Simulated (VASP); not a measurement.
Input of a VASP 6.6.1 run:

File INCAR:

```
ALGO = Normal
EDIFF = 1E-6
ENCUT = 500
GGA = CA
GGA_COMPAT = False
ISIF = 2
ISMEAR = -1
LASPH = True
LCHARG = True
LELF = True
LREAL = False
LVHAR = True
LWAVE = False
NBANDS = 26
NELM = 120
PREC = Accurate
SIGMA = 0.05
```

The input KPOINTS:

```
k-points
0
Gamma
  5 5 5
```

POSCAR

```
Sc3Al
1.0
    4.3170783103      0.0000000000      0.0000000000
    0.0000000000      4.3170783103      0.0000000000
    0.0000000000      0.0000000000      4.3170783103
Sc Al
3 1
Direct
    0.5000000000      0.0000000000      0.5000000000
    0.0000000000      0.5000000000      0.5000000000
    0.5000000000      0.5000000000      0.0000000000
    0.0000000000      0.0000000000      0.0000000000
```

Potentials or basis: VASP PAW LDA potentials, release 64 (Sc_sv, Al).

Command:

```console
$ cat potpaw_LDA.64/Sc_sv/POTCAR potpaw_LDA.64/Al/POTCAR > POTCAR
$ mpirun -np 1 vasp_std > vasp.out
```

**Question.** What does it give for the band gap on the k mesh?

**Answer.** Zero (bands 18 and 19 overlap by 0.76 eV).

**Question.** Predict the pressure.

**Answer.** 0.1 GPa.

Cost: the LDA single point behind this (4 atoms in its input) needed 12 s of wall time on one MPI rank of Intel Xeon 8481C. The host was shared, so the time is rough.
